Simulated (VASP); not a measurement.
# MgSi15C15 (a cell with a defect) in VASP: settings compared, part 4 of 4

VASP 6.6.1.

### 6 Single point, r2SCAN

Contents of POSCAR:

```
MgSi15C15
1.0
    6.1879230300      0.0000000600      0.0000000000
   -3.0939615600      5.3588985100      0.0000000000
    0.0000000000      0.0000000000     10.1287833600
Si Mg C
15 1 15
Direct
    0.3313374600      0.1718269900      0.9304615200
   -0.0128768400     -0.0301863500      0.6835936500
   -0.0041279400      0.0067267700      0.1860453900
    0.3400070800      0.6675463700      0.9357855500
    0.1296816300      0.8098259200      0.4432495700
    0.0157635000      0.4899308600      0.6890815700
    0.0021023800      0.4988588200      0.1909022000
    0.8338674500      0.1622777500      0.9363278400
    0.6930995800      0.3750264500      0.4438549000
    0.5032382900      0.0019730500      0.6851682500
    0.4871039800      0.0135176500      0.1838686200
    0.8415931800      0.6620589800      0.9425882600
    0.6102785000      0.8555822400      0.4169226400
    0.5396428900      0.5203503100      0.6798323000
    0.4923569700      0.5021664400      0.1852308800
    0.2038794200      0.2957527200      0.4533125900
    0.3378839900      0.1725593400      0.7384322500
    0.1657091800      0.3326744400      0.2464056400
   -0.0000614900     -0.0020630400     -0.0011101300
    0.3523812000      0.6669590900      0.7461852600
    0.1531502000      0.8349391600      0.2528002200
    0.0153915700      0.4895320400      0.5087280900
    0.0050893200      0.4958185700      0.0023387600
    0.8359696000      0.1522342800      0.7470695800
    0.6677617500      0.3492876400      0.2529055100
    0.4802458900      0.0279187300      0.5001435100
    0.4957524800      0.0051634000     -0.0044138300
    0.8545363300      0.6541319100      0.7607415000
    0.6505469600      0.8438919800      0.2387170100
    0.7729884200      0.7397262100      0.5152021800
    0.5048258200      0.5014831700     -0.0016704600
```

Contents of INCAR.step1:

```
  PREC = Accurate
  ENCUT = 580
  ISMEAR = -1
  SIGMA = 0.01
  LREAL = Auto
  LASPH = True
  NELM = 120
  NBANDS = 82
  GGA = PE
  ALGO = Normal
  EDIFF = 1E-5
  LWAVE = True
  LCHARG = False
  GGA_COMPAT = False
```

Contents of INCAR.step2:

```
  PREC = Accurate
  ENCUT = 580
  EDIFF = 1E-6
  ISMEAR = -1
  SIGMA = 0.01
  LREAL = Auto
  LASPH = True
  NELM = 120
  ALGO = Normal
  ISIF = 2
  LWAVE = False
  LCHARG = False
  METAGGA = R2SCAN
  LMIXTAU = True
  NBANDS = 82
  ISTART = 1
  GGA_COMPAT = False
```

Contents of KPOINTS:

```
Automatic mesh
0
Gamma
  1 1 1
  0.25 0.25 0.25
```

Potentials or basis: VASP PAW PBE potentials, release 64 (Si, Mg, C).

Command:

```console
cat potpaw_PBE.64/Si/POTCAR potpaw_PBE.64/Mg/POTCAR potpaw_PBE.64/C/POTCAR > POTCAR
cp INCAR.step1 INCAR
mpirun -np 1 vasp_std > vasp.out
cp INCAR.step2 INCAR
mpirun -np 1 vasp_std > vasp.out
```

OUTCAR:

```text
PREC = Accurate
   ENCUT = 580
   EDIFF = 1E-6
   ISMEAR = -1
   LREAL = Auto
   LASPH = True
   NELM = 120
   ISIF = 2
   METAGGA = R2SCAN
   ISTART = 1

 ion  position               nearest neighbor table
   1  0.331  0.172  0.930-  27 1.89  31 1.90  19 1.91  17 1.95   4 3.04   8 3.05  11 3.07  10 3.09
                            12 3.10  12 3.10   2 3.11  15 3.13   8 3.14   4 3.15
   2  0.987  0.970  0.684-  28 1.87  24 1.90  17 1.97  30 2.19  14 2.78   5 2.93  16 2.93   6 3.06
                            10 3.10  10 3.10  12 3.10   1 3.11   6 3.13
   3  0.996  0.007  0.186-  18 1.85  21 1.89  19 1.90  29 1.93  11 3.02   7 3.03   8 3.05  15 3.07
                            12 3.08  15 3.12  13 3.13  16 3.14
   4  0.340  0.668  0.936-  31 1.88  27 1.91  23 1.92  20 1.92   1 3.04   6 3.05  15 3.05   8 3.06
                            12 3.07  10 3.11  12 3.12  11 3.13   8 3.13   1 3.15
   5  0.130  0.810  0.443-  22 1.86  21 1.93  26 1.98  30 2.15   9 2.70  16 2.81  13 2.86   2 2.93
                             6 3.04   7 3.06
   6  0.016  0.490  0.689-  22 1.83  28 1.89  20 1.90  24 1.90   5 3.04   9 3.04   4 3.05  14 3.05
                             8 3.06   2 3.06  10 3.10  10 3.10   2 3.13  16 3.15
   7  0.002  0.499  0.191-  18 1.85  25 1.90  21 1.91  23 1.91  15 3.02   3 3.03  12 3.06   5 3.06
[... 271 lines left out ...]
      5      -6.1832      2.00000
      6      -5.9578      2.00000
[... 445 lines left out ...]
     72      13.0923      0.00000
     73      13.3023      0.00000
 [bands above 73 left out]

------------------------ aborting loop because EDIFF is reached ----------------------------------------

  FORCE on cell =-STRESS in cart. coord.  units (eV):
  Direction    XX          YY          ZZ          XY          YZ          ZX
  --------------------------------------------------------------------------------------
  -------------------------------------------------------------------------------------
  Total       -8.8248360    -15.6719220      0.5394717     -5.9328730     -3.7027088      7.9487593
  in kB      -42.0958714    -74.7575608      2.5733657    -28.3007482    -17.6625100     37.9168461
  external PRESSURE =     -38.0933555 kB  Pullay stress =       0.0000000 kB

 VOLUME and BASIS-vectors are now :
 -----------------------------------------------------------------------------
  energy-cutoff  :      580.00
  volume of cell :      335.88
      direct lattice vectors                 reciprocal lattice vectors
     6.187923030  0.000000060  0.000000000     0.161605112  0.093302757  0.000000000
    -3.093961560  5.358898510  0.000000000    -0.000000002  0.186605511  0.000000000
     0.000000000  0.000000000 10.128783360     0.000000000  0.000000000  0.098728541

 POSITION                                       TOTAL-FORCE (eV/Angst)
 -----------------------------------------------------------------------------------
      1.51866      0.92080      9.42444        -0.064611      0.039744      0.197788
      3.10768      5.19713      6.92397         0.127926     -0.233522      0.214661
      6.14157      0.03605      1.88441        -0.138647      0.221914      0.081547
      0.03857      3.57731      9.47837        -0.030005      0.002109      0.070428
     -1.70311      4.33977      4.48958         0.680127     -0.583594      0.215247
     -1.41828      2.62549      6.97956        -0.021784     -0.014831     -0.269512
[... 23 lines left out ...]
      2.49451      3.96412      5.21837        -0.423377      0.180561     -0.174301
      1.57225      2.68740     10.11186         0.021770     -0.011673     -0.030816
 -----------------------------------------------------------------------------------
    total drift:                                0.002839     -0.003763      0.000169

  FREE ENERGIE OF THE ION-ELECTRON SYSTEM (eV)
  ---------------------------------------------------
  free  energy   TOTEN  =      -289.9437015109 eV

  energy  without entropy=     -289.9437015109  energy(sigma->0) =     -289.94370151
```

OSZICAR.step1:

```text
N       E                     dE             d eps       ncg     rms          rms(c)
DAV:   1     0.399652450230E+03    0.39965E+03   -0.59111E+04   984   0.146E+03
DAV:   2    -0.205198667803E+03   -0.60485E+03   -0.57653E+03  1204   0.239E+02
DAV:   3    -0.249495768453E+03   -0.44297E+02   -0.43839E+02  1208   0.610E+01
DAV:   4    -0.250554420842E+03   -0.10587E+01   -0.10550E+01  1240   0.103E+01
DAV:   5    -0.250578877225E+03   -0.24456E-01   -0.24430E-01  1216   0.158E+00    0.326E+01
DAV:   6    -0.224455151265E+03    0.26124E+02   -0.88203E+01  1136   0.235E+01    0.144E+01
DAV:   7    -0.224185410664E+03    0.26974E+00   -0.81224E+00  1280   0.792E+00    0.647E+00
DAV:   8    -0.224056264277E+03    0.12915E+00   -0.80021E-01  1144   0.266E+00    0.256E+00
DAV:   9    -0.224034570130E+03    0.21694E-01   -0.13748E-01  1168   0.127E+00    0.488E-01
DAV:  10    -0.224036314790E+03   -0.17447E-02   -0.23179E-02  1152   0.461E-01    0.284E-01
DAV:  11    -0.224036659841E+03   -0.34505E-03   -0.28809E-03  1280   0.190E-01    0.136E-01
DAV:  12    -0.224036840674E+03   -0.18083E-03   -0.65245E-04  1144   0.891E-02    0.511E-02
DAV:  13    -0.224036864458E+03   -0.23784E-04   -0.13547E-04  1288   0.377E-02    0.174E-02
DAV:  14    -0.224036863636E+03    0.82186E-06   -0.11851E-05   672   0.137E-02
   1 F= -.22403686E+03 E0= -.22403686E+03  d E =-.552720E-10
```

It took 33 min on 1 thread of Intel Xeon 8259CL, shared host; peak memory 0.58 GiB.

What came out:

* Free energy: -289.9437 eV
* Pressure: -3.8 GPa
* Largest force: 0.922 eV/Å
* Band gap on the k mesh: 0.48 eV

Forces in eV/Å, atoms in the order of the input:
```
Si  -0.065  0.040  0.198
Si   0.128 -0.234  0.215
Si  -0.139  0.222  0.082
Si  -0.030  0.002  0.070
Si   0.680 -0.584  0.215
Si  -0.022 -0.015 -0.270
Si   0.086 -0.013 -0.053
Si  -0.051  0.023  0.065
Si   0.837 -0.364  0.117
Si   0.038 -0.098 -0.145
Si   0.085  0.019  0.031
Si  -0.135  0.016 -0.106
Si   0.112  0.171 -0.021
Si   0.226  0.112  0.400
Si  -0.285 -0.064  0.020
Mg  -0.411  0.246 -0.315
C   -0.170 -0.144  0.041
C    0.256 -0.096 -0.120
C    0.100 -0.056 -0.055
C   -0.209  0.147 -0.085
C    0.017 -0.022 -0.035
C   -0.384  0.204 -0.127
C    0.070  0.065 -0.064
C   -0.118  0.304 -0.092
C   -0.102 -0.159 -0.038
C   -0.082 -0.025  0.012
C    0.043 -0.004  0.009
C   -0.247  0.012  0.158
C    0.172  0.125  0.100
C   -0.423  0.181 -0.174
C    0.022 -0.012 -0.031
```

Stress tensor (GPa, compression positive):
```
-4.21 -2.83  3.79
-2.83 -7.48 -1.77
 3.79 -1.77  0.26
```

Caveat: the k points lie up to 0.59 Å⁻¹ apart; semilocal functionals underestimate gaps, and a narrow one can read as zero; the PAW data sets were made with another functional, which shifts forces and pressure a little.

### 7 Single point, r2SCAN

Contents of POSCAR:

```
MgSi15C15
1.0
    6.1879230300      0.0000000600      0.0000000000
   -3.0939615600      5.3588985100      0.0000000000
    0.0000000000      0.0000000000     10.1287833600
Si Mg C
15 1 15
Direct
    0.3348618200      0.1670209900      0.9367446400
   -0.0055410900     -0.0075263900      0.6858022800
    0.0066758400      0.0086636800      0.1855248000
    0.3350307400      0.6639539300      0.9373067900
    0.1546356200      0.8290655800      0.4372861100
   -0.0010706600      0.4963875800      0.6867171700
    0.0062446400      0.5016631400      0.1878234500
    0.8355271200      0.1657069000      0.9370253900
    0.6836431700      0.3367023300      0.4382402600
    0.5014627900     -0.0030314300      0.6876343000
    0.4963597700      0.0027239100      0.1876514600
    0.8351317200      0.6650845000      0.9364536300
    0.6926521300      0.8769521800      0.4315577400
    0.5064404800      0.4976722900      0.6882972900
    0.4973522700      0.5004557800      0.1852848100
    0.2091100500      0.3496446600      0.4452165700
    0.3332297400      0.1617107700      0.7463794100
    0.1709408400      0.3380639400      0.2400297600
    0.0007203800     -0.0018215200     -0.0019409800
    0.3342754100      0.6611031800      0.7476975600
    0.1643258700      0.8358799600      0.2499236200
   -0.0043255400      0.5103463400      0.5060372600
   -0.0000861100      0.5003770200     -0.0009705000
    0.8339481400      0.1624294000      0.7498178300
    0.6684565600      0.3406338800      0.2509156600
    0.4924882500     -0.0008449600      0.5011167100
    0.5007032300     -0.0001346000     -0.0001067300
    0.8350719800      0.6626025200      0.7510861200
    0.6660848600      0.8368751200      0.2477971800
    0.9851862600      0.9758119600      0.5055820200
    0.5046747800      0.5013374600     -0.0015591700
```

Contents of INCAR.step1:

```
SYSTEM = MgSi15C15
ALGO = Normal
EDIFF = 1E-5
ENCUT = 580
GGA = PE
GGA_COMPAT = .False.
ISMEAR = -1
LASPH = .True.
LCHARG = .False.
LREAL = Auto
LWAVE = .True.
NBANDS = 82
NELM = 120
PREC = Accurate
SIGMA = 0.01
```

Contents of INCAR.step2:

```
SYSTEM = MgSi15C15
ALGO = Normal
EDIFF = 1E-6
ENCUT = 580
GGA_COMPAT = .False.
ISIF = 2
ISMEAR = -1
ISTART = 1
LASPH = .True.
LCHARG = .True.
LELF = .True.
LMIXTAU = .True.
LREAL = Auto
LVHAR = .True.
LWAVE = .False.
METAGGA = R2SCAN
NBANDS = 82
NELM = 120
PREC = Accurate
SIGMA = 0.01
```

KPOINTS is that of step 6.

Potentials or basis: VASP PAW PBE potentials, release 64 (Si, Mg, C).

Command:

```console
cat potpaw_PBE.64/Si/POTCAR potpaw_PBE.64/Mg/POTCAR potpaw_PBE.64/C/POTCAR > POTCAR
cp INCAR.step1 INCAR
mpirun -np 1 vasp_std > vasp.out
cp INCAR.step2 INCAR
mpirun -np 1 vasp_std > vasp.out
```

OUTCAR:

```text
SYSTEM = MgSi15C15
   EDIFF = 1E-6
   ENCUT = 580
   ISIF = 2
   ISMEAR = -1
   ISTART = 1
   LASPH = .True.
   LREAL = Auto
   METAGGA = R2SCAN
   NELM = 120
   PREC = Accurate

 ion  position               nearest neighbor table
   1  0.335  0.167  0.937-  19 1.90  27 1.90  31 1.90  17 1.93   3 3.07   4 3.07  14 3.08  11 3.08
                             8 3.09  15 3.09  12 3.09  12 3.10  10 3.10   8 3.10   4 3.11   2 3.13
   2  0.994  0.992  0.686-  30 1.83  24 1.89  28 1.89  17 1.92  14 3.04  13 3.05   5 3.06  10 3.06
                             6 3.08  12 3.09   6 3.10   8 3.11  16 3.11  10 3.12   1 3.13  14 3.15
   3  0.007  0.009  0.186-  18 1.85  21 1.89  19 1.90  29 1.93  13 3.01  15 3.04  11 3.05   7 3.05
[... 737 lines left out ...]
  in kB      -39.7873260    -31.4843642      7.2607391    -15.3706465    -10.8485255     -2.2199304
  external PRESSURE =     -21.3369837 kB  Pullay stress =       0.0000000 kB

 VOLUME and BASIS-vectors are now :
 -----------------------------------------------------------------------------
  energy-cutoff  :      580.00
  volume of cell :      335.88
      direct lattice vectors                 reciprocal lattice vectors
     6.187923030  0.000000060  0.000000000     0.161605112  0.093302757  0.000000000
    -3.093961560  5.358898510  0.000000000    -0.000000002  0.186605511  0.000000000
     0.000000000  0.000000000 10.128783360     0.000000000  0.000000000  0.098728541

 POSITION                                       TOTAL-FORCE (eV/Angst)
 -----------------------------------------------------------------------------------
      1.55534      0.89505      9.48808        -0.064028      0.022981     -0.128548
      3.08296      5.31857      6.94634         0.191879      0.103544      0.217388
      0.01450      0.04643      1.87914        -0.088580      0.036977      0.014911
      0.01890      3.55806      9.49378        -0.090298      0.037417      0.024384
     -1.60822      4.44288      4.42918         0.442001     -0.205407      0.042755
      4.64549      2.66009      6.95561         0.041607     -0.032522     -0.132451
[... 23 lines left out ...]
      3.07713      5.22928      5.12093         0.110903      0.079229      0.090477
      1.57177      2.68662     10.11299         0.045881     -0.045915      0.025609
 -----------------------------------------------------------------------------------
    total drift:                                0.003227      0.004296     -0.017513

  FREE ENERGIE OF THE ION-ELECTRON SYSTEM (eV)
  ---------------------------------------------------
  free  energy   TOTEN  =      -295.0615050684 eV

  energy  without entropy=     -295.0615050684  energy(sigma->0) =     -295.06150507
```

OSZICAR.step1:

```text
N       E                     dE             d eps       ncg     rms          rms(c)
DAV:   1     0.403767632487E+03    0.40377E+03   -0.59200E+04   984   0.146E+03
DAV:   2    -0.212709900102E+03   -0.61648E+03   -0.58859E+03  1220   0.240E+02
DAV:   3    -0.255962992633E+03   -0.43253E+02   -0.42903E+02  1192   0.611E+01
DAV:   4    -0.256959345612E+03   -0.99635E+00   -0.99346E+00  1232   0.102E+01
DAV:   5    -0.256981908530E+03   -0.22563E-01   -0.22536E-01  1240   0.155E+00    0.336E+01
DAV:   6    -0.228995616605E+03    0.27986E+02   -0.94006E+01  1144   0.243E+01    0.147E+01
DAV:   7    -0.228710095695E+03    0.28552E+00   -0.90209E+00  1240   0.804E+00    0.667E+00
DAV:   8    -0.228570462266E+03    0.13963E+00   -0.80759E-01  1160   0.263E+00    0.253E+00
DAV:   9    -0.228548452947E+03    0.22009E-01   -0.15896E-01  1176   0.134E+00    0.455E-01
DAV:  10    -0.228550195656E+03   -0.17427E-02   -0.27625E-02  1168   0.486E-01    0.278E-01
DAV:  11    -0.228550700764E+03   -0.50511E-03   -0.26660E-03  1168   0.178E-01    0.132E-01
DAV:  12    -0.228550949404E+03   -0.24864E-03   -0.62842E-04  1152   0.874E-02    0.374E-02
DAV:  13    -0.228550966758E+03   -0.17354E-04   -0.67143E-05  1224   0.298E-02    0.127E-02
DAV:  14    -0.228550967918E+03   -0.11595E-05   -0.11581E-05   672   0.118E-02
   1 F= -.22855097E+03 E0= -.22855097E+03  d E =-.157014E-10
```

Wall time 31 min (1 thread of Intel Xeon 8259CL, shared host); peak memory 0.58 GiB.

What came out:

| Quantity | Value |
| --- | --- |
| Free energy | -295.0615 eV |
| Pressure | -2.1 GPa |
| Largest force | 0.498 eV/Å |
| Band gap on the k mesh | 1.65 eV |

Forces on the atoms (eV/Å):
```
Si  -0.064  0.023 -0.129
Si   0.192  0.104  0.217
Si  -0.089  0.037  0.015
Si  -0.090  0.037  0.024
Si   0.442 -0.205  0.043
Si   0.042 -0.033 -0.132
Si  -0.087  0.094 -0.127
Si  -0.110  0.062 -0.011
Si   0.281 -0.180  0.155
Si   0.018 -0.074 -0.125
Si  -0.039  0.033  0.019
Si  -0.120  0.083  0.080
Si  -0.307 -0.027 -0.229
Si   0.092 -0.128  0.090
Si  -0.132  0.050  0.022
Mg  -0.105  0.131 -0.052
C   -0.199  0.008  0.206
C    0.240 -0.070 -0.122
C    0.027 -0.071  0.031
C   -0.070  0.245 -0.093
C    0.141 -0.057 -0.037
C   -0.479 -0.056 -0.125
C    0.120 -0.059  0.020
C   -0.171  0.083  0.001
C    0.037 -0.208  0.002
C    0.122  0.080 -0.028
C    0.049 -0.004  0.010
C   -0.119  0.029 -0.048
C    0.221  0.042  0.208
C    0.111  0.079  0.090
C    0.046 -0.046  0.026
```

Caveat: the k points lie up to 0.59 Å⁻¹ apart; the PAW data sets were made with another functional, which shifts forces and pressure a little.
